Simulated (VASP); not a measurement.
# HfSiO4 (I4_1/amd) in VASP: notebook

The runs below take HfSiO4 through single point, with PBEsol.

Program: VASP 6.6.1. These are calculated values, not measurements. Logs are shortened: lines on timing, memory, paths and dates and some standing lists are left out, and cuts for length are marked.

## Step 1: The cell of the first run

It takes space group I4_1/amd (No. 141, tetragonal). The conventional cell has a = 6.582 Å, b = 6.582 Å, c = 5.966 Å, α = 90.00°, β = 90.00°, γ = 90.00°. Within 2.8 Å of Hf (site symmetry -4m2) lie 8 O at 2.11 to 2.25 Å. Si (site symmetry -4m2) has 4 O at 1.63 Å within 2.2 Å. O (site symmetry m) has 1 Si at 1.63 Å and 2 Hf at 2.11 to 2.25 Å within 2.3 Å.

## Step 2: Single point, PBEsol

INCAR reads:

```
PREC     = Accurate       # precision mode
ENCUT    = 520            # plane-wave cutoff, eV
EDIFF    = 1E-6           # SCF threshold, eV
ISMEAR   = 0              # smearing method
SIGMA    = 0.02           # smearing width, eV
LREAL    = False          # projectors in reciprocal space
LASPH    = True           # aspherical terms in the spheres
NELM     = 80             # most SCF steps
ALGO     = Normal         # electronic algorithm
ISIF     = 2              # what is computed and relaxed
LWAVE    = False          # write WAVECAR
LCHARG   = False          # write CHGCAR
GGA      = PS             # functional
NBANDS   = 50             # bands
```

KPOINTS reads:

```
regular mesh
0
Gamma
  6 6 6
```

POSCAR reads:

```
HfSiO4
1.0
   -3.2910116960      3.2910116960      2.9830669668
    3.2910116960     -3.2910116960      2.9830669668
    3.2910116960      3.2910116960     -2.9830669668
Hf Si O
2 2 8
Direct
    0.0000000000      0.0000000000      0.0000000000
    0.7500000000      0.2500000000      0.5000000000
    0.2500000000      0.7500000000      0.5000000000
    0.5000000000      0.5000000000      0.0000000000
    0.1333334023      0.3181250513      0.8152083510
    0.0681250513      0.7529167003      0.6847916490
    0.0681250513      0.3833334023      0.3152083510
    0.5029167003      0.3181250513      0.1847916490
    0.6818749487      0.4970832997      0.8152083510
    0.6166665977      0.9318749487      0.6847916490
    0.2470832997      0.9318749487      0.3152083510
    0.6818749487      0.8666665977      0.1847916490
```

Potentials or basis: VASP PAW PBE potentials, release 64 (Hf_pv, Si, O).

On the command line:

```sh
> cat potpaw_PBE.64/Hf_pv/POTCAR potpaw_PBE.64/Si/POTCAR potpaw_PBE.64/O/POTCAR > POTCAR
> mpirun -np 1 vasp_std > vasp.out
```

OUTCAR:

```text
PREC = Accurate
   ENCUT = 520
   EDIFF = 1E-6
   ISMEAR = 0
   LREAL = False
   LASPH = True
   NELM = 80
   ISIF = 2
   GGA = PS

 ion  position               nearest neighbor table
   1  0.000  0.000  0.000-   6 2.11   7 2.11  10 2.11  11 2.11   8 2.25   5 2.25  12 2.25   9 2.25
                             4 2.98   4 2.98   2 3.61   2 3.61   2 3.61   2 3.61
   2  0.750  0.250  0.500-   5 2.11   8 2.11   9 2.11  12 2.11   7 2.25  10 2.25   6 2.25  11 2.25
                             3 2.98   3 2.98   1 3.61   1 3.61   1 3.61   1 3.61
   3  0.250  0.750  0.500-   6 1.63  11 1.63  10 1.63   7 1.63   2 2.98   2 2.98
   4  0.500  0.500  0.000-   8 1.63   9 1.63   5 1.63  12 1.63   1 2.98   1 2.98
   5  0.133  0.318  0.815-   4 1.63   2 2.11   1 2.25
   6  0.068  0.753  0.685-   3 1.63   1 2.11   2 2.25
   7  0.068  0.383  0.315-   3 1.63   1 2.11   2 2.25
   8  0.503  0.318  0.185-   4 1.63   2 2.11   1 2.25
   9  0.682  0.497  0.815-   4 1.63   2 2.11   1 2.25
  10  0.617  0.932  0.685-   3 1.63   1 2.11   2 2.25
  11  0.247  0.932  0.315-   3 1.63   1 2.11   2 2.25
  12  0.682  0.867  0.185-   4 1.63   2 2.11   1 2.25

  LATTYP: Found a body centered tetragonal cell.
 ALAT       =     6.5820233920
 C/A-ratio  =     0.9064285522

  Lattice vectors:

 A1 = (  -3.2910116960,   3.2910116960,   2.9830669668)
 A2 = (   3.2910116960,  -3.2910116960,   2.9830669668)
 A3 = (   3.2910116960,   3.2910116960,  -2.9830669668)

Analysis of symmetry for initial positions (statically):
=====================================================================
 Subroutine PRICEL returns:
 Original cell was already a primitive cell.

 Routine SETGRP: Setting up the symmetry group for a
 body centered tetragonal supercell.

 Subroutine GETGRP returns: Found 16 space group operations
 (whereof  8 operations were pure point group operations)
 out of a pool of 16 trial point group operations.

The static configuration has the point symmetry D_2d.
 The point group associated with its full space group is D_4h.

Analysis of symmetry for dynamics (positions and initial velocities):
=====================================================================
 Subroutine PRICEL returns:
 Original cell was already a primitive cell.

 Routine SETGRP: Setting up the symmetry group for a
 body centered tetragonal supercell.

 Subroutine GETGRP returns: Found 16 space group operations
 (whereof  8 operations were pure point group operations)
 out of a pool of 16 trial point group operations.

The dynamic configuration has the point symmetry D_2d.
 The point group associated with its full space group is D_4h.

 Subroutine INISYM returns: Found 16 space group operations
 (whereof  8 operations are pure point group operations),
 and found     1 'primitive' translations

----------------------------------------------------------------------------------------

                                     Primitive cell

  volume of cell :     129.2355

  direct lattice vectors                    reciprocal lattice vectors
    -3.291011696  3.291011696  2.983066967     0.000000000  0.151928965  0.167612731
     3.291011696 -3.291011696  2.983066967     0.151928965  0.000000000  0.167612731
     3.291011696  3.291011696 -2.983066967     0.151928965  0.151928965  0.000000000

  length of vectors
     5.528128480  5.528128480  5.528128480     0.226222098  0.226222098  0.214860002

  position of ions in fractional coordinates (direct lattice)
     0.000000000  0.000000000  0.000000000
     0.750000000  0.250000000  0.500000000
     0.250000000  0.750000000  0.500000000
     0.500000000  0.500000000  0.000000000
     0.133333402  0.318125051  0.815208351
     0.068125051  0.752916700  0.684791649
     0.068125051  0.383333402  0.315208351
     0.502916700  0.318125051  0.184791649
     0.681874949  0.497083300  0.815208351
     0.616666598  0.931874949  0.684791649
     0.247083300  0.931874949  0.315208351
     0.681874949  0.866666598  0.184791649

  ion indices of the primitive-cell ions
   primitive index   ion index
                 1           1
                 2           2
                 3           3
                 4           4
                 5           5
                 6           6
                 7           7
                 8           8
                 9           9
                10          10
                11          11
                12          12

----------------------------------------------------------------------------------------

 KPOINTS: regular mesh

Automatic generation of k-mesh.
 Grid dimensions read from file:
 generate k-points for:    6    6    6

 Generating k-lattice:

  Cartesian coordinates                     Fractional coordinates (reciprocal lattice)
     0.000000000  0.025321494  0.027935455     0.166666667  0.000000000  0.000000000
     0.025321494  0.000000000  0.027935455     0.000000000  0.166666667  0.000000000
[... 40 lines left out ...]
   LASPH  =      T    aspherical Exc in radial PAW
   ENCUT  =  520.0 eV  38.22 Ry    6.18 a.u.  10.28 10.28 10.28*2*pi/ulx,y,z
   NELM   =     80;   NELMIN=  2; NELMDL= -5     # of ELM steps
   EDIFF  = 0.1E-05   stopping-criterion for ELM
   LREAL  =      F    real-space projection
   EDIFFG = 0.1E-04   stopping-criterion for IOM
   NSW    =      0    number of steps for IOM
   IBRION =     -1    ionic relax: 0-MD 1-quasi-New 2-CG
   NFREE  =      0    steps in history (QN), initial steepest desc. (CG)
   ISIF   =      2    stress and relaxation
   ISYM   =      2    0-nonsym 1-usesym 2-fastsym
   POTIM  = 0.5000    time-step for ionic-motion
   TEBEG  =    0.0;   TEEND  =   0.0 temperature during run
   PSTRESS=    0.0 pullay stress
   NELECT =      76.0000    total number of electrons
   NUPDOWN=      -1.0000    fix difference up-down
   EMIN   =  10.00;   EMAX   =-10.00  energy-range for DOS
   EFERMI =   0.00;   METHOD = LEGACY
   ISMEAR =     0;   SIGMA  =   0.02  broadening in eV -4-tet -1-fermi 0-gaus
   EFERMI_NEDOS =   21; number of points for ismear=-14 and -15
   IALGO  =     38    algorithm
   IMIX   =      4    mixing-type and parameters
     AMIX     =   0.40;   BMIX     =  1.00
     AMIX_MAG =   1.60;   BMIX_MAG =  1.00
  volume/ion in A,a.u.               =      10.77        72.68
  Fermi-wavevector in a.u.,A,eV,Ry     =   1.371572  2.591896 25.595429  1.881211
  Thomas-Fermi vector in A             =   2.497257
   LORBIT       =      0    0 simple, 1 ext, 2 COOP (PROOUT), +10 PAW based schemes
   GGA     = PS    functional components
   LHFCALC =     F    Hartree Fock is set to
   AEXX    =    0.0000 exact exchange contribution
   IVDW    =     0    specifies the selected vdW correction
   LEPSILON=     F    determine dielectric tensor
   LRPA    =     F    only Hartree local field effects (RPA)
 non-spin polarized calculation
 Gauss-broadening in eV      SIGMA  =   0.02
  energy-cutoff  :      520.00
  volume of cell :      129.24
 maximum number of plane-waves:      3503
 NGX is ok and might be reduce to    42
   NGX = 21   NGY = 21   NGZ = 21

 number of electron      76.0000005 magnetization

 Free energy of the ion-electron system (eV)
  ---------------------------------------------------
  ext. energy  EPLUGINS =         0.00000000
  ---------------------------------------------------
  free energy    TOTEN  =      -113.44884007 eV

  energy without entropy =     -113.44884007  energy(sigma->0) =     -113.44884007

 E-fermi :   3.3408     XC(G=0): -11.3436

 val. band max:        3.1509741212   @ k =   0.0000   0.0000   0.0000
 cond. band min:       8.4909415507   @ k =   0.3333   0.3333   0.1667
 fundamental gap:      5.3399674294
 Fermi energy:         3.3407754343

 k-point     1 :       0.0000    0.0000    0.0000
  band No.  band energies     occupation
      1     -26.0772      2.00000
      2     -26.0772      2.00000
      3     -26.0013      2.00000
      4     -25.9905      2.00000
      5     -25.8938      2.00000
      6     -25.8938      2.00000
[... 42 lines left out ...]
     49      12.3294      0.00000
     50      12.8254      0.00000
[... 1217 lines left out ...]
     49      11.9900      0.00000
     50      12.6439      0.00000

 [... further k-points ...]

------------------------ aborting loop because EDIFF is reached ----------------------------------------

  FORCE on cell =-STRESS in cart. coord.  units (eV):
  Direction    XX          YY          ZZ          XY          YZ          ZX
  --------------------------------------------------------------------------------------
  -------------------------------------------------------------------------------------
  Total       -1.2031550     -1.2031550     -0.8025165      0.0000000     -0.0000000      0.0000000
  in kB      -14.9159295    -14.9159295     -9.9490747      0.0000000     -0.0000000      0.0000000
  external PRESSURE =     -13.2603112 kB  Pullay stress =       0.0000000 kB

 VOLUME and BASIS-vectors are now :
 -----------------------------------------------------------------------------
  energy-cutoff  :      520.00
  volume of cell :      129.24
      direct lattice vectors                 reciprocal lattice vectors
    -3.291011696  3.291011696  2.983066967     0.000000000  0.151928965  0.167612731
     3.291011696 -3.291011696  2.983066967     0.151928965  0.000000000  0.167612731
     3.291011696  3.291011696 -2.983066967     0.151928965  0.151928965  0.000000000

 POSITION                                       TOTAL-FORCE (eV/Angst)
 -----------------------------------------------------------------------------------
      0.00000      0.00000      0.00000        -0.000000      0.000000     -0.000000
      0.00000      3.29101      1.49153         0.000000      0.000000     -0.000000
      3.29101      0.00000      1.49153        -0.000000      0.000000     -0.000000
      0.00000      0.00000      2.98307         0.000000      0.000000     -0.000000
      3.29101      2.07471     -1.08509         0.000000     -0.162137     -0.162495
      4.50731      0.00000      0.40644         0.162137      0.000000     -0.162495
      2.07471      0.00000      0.40644        -0.162137      0.000000     -0.162495
      0.00000      1.21630      1.89798         0.000000      0.162137     -0.162495
      2.07471      3.29101      1.08509        -0.162137     -0.000000      0.162495
      3.29101      1.21630      2.57662        -0.000000      0.162137      0.162495
      3.29101     -1.21630      2.57662        -0.000000     -0.162137      0.162495
      1.21630      0.00000      4.06816         0.162137     -0.000000      0.162495
 -----------------------------------------------------------------------------------
    total drift:                                0.000000      0.000000     -0.000000

  FREE ENERGIE OF THE ION-ELECTRON SYSTEM (eV)
  ---------------------------------------------------
  free  energy   TOTEN  =      -113.4488400746 eV

  energy  without entropy=     -113.4488400746  energy(sigma->0) =     -113.44884007
```

Wall time 3.6 min (1 thread of Intel Xeon Platinum 8259CL at 2.50GHz (Skylake/Cascade Lake), shared host); peak memory 0.34 GiB.

Results:

```yaml
Free_energy: -113.4488 eV
Pressure: -1.3 GPa
Largest_force: 0.230 eV/Å
Band_gap_on_the_k_mesh: 5.34 eV (least direct gap 5.69 eV)
```

Forces on the atoms (eV/Å):
```
Hf   0.000  0.000  0.000
Hf   0.000  0.000  0.000
Si   0.000  0.000  0.000
Si   0.000  0.000  0.000
O    0.000 -0.162 -0.162
O    0.162  0.000 -0.162
O   -0.162  0.000 -0.162
O    0.000  0.162 -0.162
O   -0.162  0.000  0.162
O    0.000  0.162  0.162
O    0.000 -0.162  0.162
O    0.162  0.000  0.162
```

Levels at points of the mesh, in eV from the valence-band top:
```csv
k point,band 34,band 35,band 36,band 37,band 38,band 39,band 40,band 41,band 42,band 43
"(0.00, 0.00, 0.00)",-0.66,-0.58,-0.58,-0.55,0.00,5.73,6.00,6.06,6.18,6.18
"(0.50, 0.00, 0.00)",-1.14,-0.97,-0.83,-0.26,-0.20,5.62,5.77,6.55,6.73,6.83
"(0.50, 0.50, 0.00)",-1.00,-0.93,-0.93,-0.61,-0.61,5.34,5.34,6.48,6.48,6.51
"(0.50, 0.50, 0.50)",-1.34,-1.11,-1.11,-0.88,-0.88,6.23,6.23,6.52,6.52,6.72
```

Caveat: the PAW data sets were made with another functional, which shifts forces and pressure a little; spin-orbit coupling is left out, which moves the levels of the heavy elements.

## Step 3: Single point, PBEsol

INCAR reads:

```
SYSTEM = HfSiO4
PREC     = Accurate       ! precision mode
ENCUT    = 520            ! plane-wave cutoff, eV
EDIFF    = 1E-6           ! SCF threshold, eV
ISMEAR   = 0              ! smearing method
SIGMA    = 0.02           ! smearing width, eV
LREAL    = .False.        ! projectors in reciprocal space
LASPH    = .True.         ! aspherical terms in the spheres
NELM     = 80             ! most SCF steps
ALGO     = Normal         ! electronic algorithm
ISIF     = 2              ! what is computed and relaxed
LWAVE    = .False.        ! write WAVECAR
LCHARG   = .True.         ! write CHGCAR
GGA      = PS             ! functional
LELF     = .True.         ! ELF
LVHAR    = .True.       
NBANDS   = 50             ! bands
```

KPOINTS reads:

```
regular mesh
0
Gamma
  6 6 6
  0 0 0
```

POSCAR is that of step 2.

Potentials or basis: VASP PAW PBE potentials, release 64 (Hf_pv, Si, O).

On the command line:

```sh
> cat potpaw_PBE.64/Hf_pv/POTCAR potpaw_PBE.64/Si/POTCAR potpaw_PBE.64/O/POTCAR > POTCAR
> mpirun -np 1 vasp_std > vasp.out
```

Wall time 3.8 min (1 thread of Intel Xeon Platinum 8259CL at 2.50GHz (Skylake/Cascade Lake), shared host); peak memory 0.34 GiB.

The run converged. Its results:

```yaml
Free_energy: -113.4488 eV
Pressure: -1.3 GPa
Largest_force: 0.230 eV/Å
Band_gap_on_the_k_mesh: 5.34 eV (least direct gap 5.69 eV)
```

Forces in eV/Å, atoms in the order of the input:
```
Hf   0.000  0.000  0.000
Hf   0.000  0.000  0.000
Si   0.000  0.000  0.000
Si   0.000  0.000  0.000
O    0.000 -0.162 -0.162
O    0.162  0.000 -0.162
O   -0.162  0.000 -0.162
O    0.000  0.162 -0.162
O   -0.162  0.000  0.162
O    0.000  0.162  0.162
O    0.000 -0.162  0.162
O    0.162  0.000  0.162
```

Stress tensor (GPa, compression positive):
```
-1.49  0.00  0.00
 0.00 -1.49  0.00
 0.00  0.00 -0.99
```

Levels at points of the mesh, in eV from the valence-band top:
| k point | band 35 | band 36 | band 37 | band 38 | band 39 | band 40 | band 41 | band 42 |
| --- | --- | --- | --- | --- | --- | --- | --- | --- |
| (0.00, 0.00, 0.00) | -0.58 | -0.58 | -0.55 | 0.00 | 5.73 | 6.00 | 6.06 | 6.18 |
| (0.50, 0.00, 0.00) | -0.97 | -0.83 | -0.26 | -0.20 | 5.62 | 5.77 | 6.55 | 6.73 |
| (0.50, 0.50, 0.00) | -0.93 | -0.93 | -0.61 | -0.61 | 5.34 | 5.34 | 6.48 | 6.48 |
| (0.50, 0.50, 0.50) | -1.11 | -1.11 | -0.88 | -0.88 | 6.23 | 6.23 | 6.52 | 6.52 |

Caveat: the PAW data sets were made with another functional, which shifts forces and pressure a little; spin-orbit coupling is left out, which moves the levels of the heavy elements. A k mesh can miss the band edges.

## Step 4: Single point, PBEsol

INCAR reads:

```
  PREC = Accurate
  ENCUT = 520
  EDIFF = 1E-7
  ISMEAR = 0
  SIGMA = 0.02
  LREAL = Auto
  LASPH = True
  NELM = 60
  ALGO = Normal
  ISIF = 2
  LWAVE = False
  LCHARG = True
  GGA = PS
  LELF = True
  LVHAR = True
  NBANDS = 138
```

KPOINTS reads:

```
regular mesh
0
Gamma
  2 2 2
```

POSCAR reads:

```
HfSiO4
1.0
    0.0000000000      6.5820233920      0.0000000000
    6.5820233920      0.0000000000      0.0000000000
   -3.2910116960     -3.2910116960     -8.9492009003
Hf Si O
6 6 24
Direct
    0.3333333333      0.3333333333      0.6666666667
    1.0000000000      1.0000000000      1.0000000000
    0.6666666667      0.6666666667      0.3333333333
    0.7500000000      0.2500000000      0.5000000000
    0.4166666667      0.9166666667      0.8333333333
    0.0833333333      0.5833333333      0.1666666667
    0.2500000000      0.7500000000      0.5000000000
    0.9166666667      0.4166666667      0.8333333333
    0.5833333333      0.0833333333      0.1666666667
    0.1666666667      0.1666666667      0.3333333333
    0.8333333333      0.8333333333      0.6666666667
    0.5000000000      0.5000000000      0.0000000000
    0.7091666672      0.8939583162      0.7879166324
    0.3758333339      0.5606249829      0.1212499658
    0.0425000006      0.2272916496      0.4545832991
    0.3106249829      0.9954166319      0.6212499658
    0.9772916496      0.6620832986      0.9545832991
    0.6439583162      0.3287499652      0.2879166324
    0.3106249829      0.6258333339      0.6212499658
    0.9772916496      0.2925000006      0.9545832991
    0.6439583162      0.9591666672      0.2879166324
    0.4120832986      0.2272916496      0.4545832991
    0.0787499652      0.8939583162      0.7879166324
    0.7454166319      0.5606249829      0.1212499658
    0.7727083504      0.5879167014      0.5454167009
    0.4393750171      0.2545833681      0.8787500342
    0.1060416838      0.9212500348      0.2120833676
    0.3741666661      0.6893750171      0.3787500342
    0.0408333328      0.3560416838      0.7120833676
    0.7074999994      0.0227083504      0.0454167009
    0.0045833681      0.6893750171      0.3787500342
    0.6712500348      0.3560416838      0.7120833676
    0.3379167014      0.0227083504      0.0454167009
    0.1060416838      0.2908333328      0.2120833676
    0.7727083504      0.9574999994      0.5454167009
    0.4393750171      0.6241666661      0.8787500342
```

On the command line:

```sh
> cat potpaw_PBE.64/Hf_pv/POTCAR potpaw_PBE.64/Si/POTCAR potpaw_PBE.64/O/POTCAR > POTCAR
> mpirun -np 1 vasp_std > vasp.out
```

Wall time 8.7 min (1 thread of Intel Xeon Platinum 8259CL at 2.50GHz (Skylake/Cascade Lake), shared host); peak memory 0.53 GiB.

Results (log left out):

```yaml
Free_energy: -340.3080 eV
Pressure: -1.4 GPa
Largest_force: 0.220 eV/Å
Band_gap_on_the_k_mesh: 5.34 eV
```

Forces in eV/Å, atoms in the order of the input:
```
Hf   0.000  0.000  0.000
Hf   0.000  0.000  0.000
Hf   0.000  0.000  0.000
Hf   0.000  0.000  0.000
Hf   0.000  0.000  0.000
Hf   0.000  0.000  0.000
Si   0.000  0.000  0.000
Si   0.000  0.000  0.000
Si   0.000  0.000  0.000
Si   0.000  0.000  0.000
Si   0.000  0.000  0.000
Si   0.000  0.000  0.000
O    0.000 -0.166 -0.144
O    0.000 -0.166 -0.144
O    0.000 -0.166 -0.144
O    0.166  0.000 -0.144
O    0.166  0.000 -0.144
O    0.166  0.000 -0.144
O   -0.166  0.000 -0.144
O   -0.166  0.000 -0.144
O   -0.166  0.000 -0.144
O    0.000  0.166 -0.144
O    0.000  0.166 -0.144
O    0.000  0.166 -0.144
O   -0.166  0.000  0.144
O   -0.166  0.000  0.144
O   -0.166  0.000  0.144
O    0.000  0.166  0.144
O    0.000  0.166  0.144
O    0.000  0.166  0.144
O    0.000 -0.166  0.144
O    0.000 -0.166  0.144
O    0.000 -0.166  0.144
O    0.166  0.000  0.144
O    0.166  0.000  0.144
O    0.166  0.000  0.144
```

Stress tensor (GPa, compression positive):
```
-1.52  0.00  0.00
 0.00 -1.52  0.00
 0.00  0.00 -1.01
```

Levels at points of the mesh, in eV from the valence-band top:
```
           k point  band 112  band 113  band 114  band 115  band 116  band 117
(0.00, 0.00, 0.00)     -0.45     -0.45      0.00      5.73      5.91      5.91
(0.50, 0.00, 0.00)     -0.36     -0.26     -0.20      5.61      5.68      5.68
(0.50, 0.50, 0.00)     -0.52     -0.52     -0.52      5.34      5.34      5.34
(0.00, 0.00, 0.50)     -0.32     -0.05     -0.05      5.76      5.76      6.23
```

Caveat: the k points lie up to 0.51 Å⁻¹ apart; the PAW data sets were made with another functional, which shifts forces and pressure a little; spin-orbit coupling is left out, which moves the levels of the heavy elements.
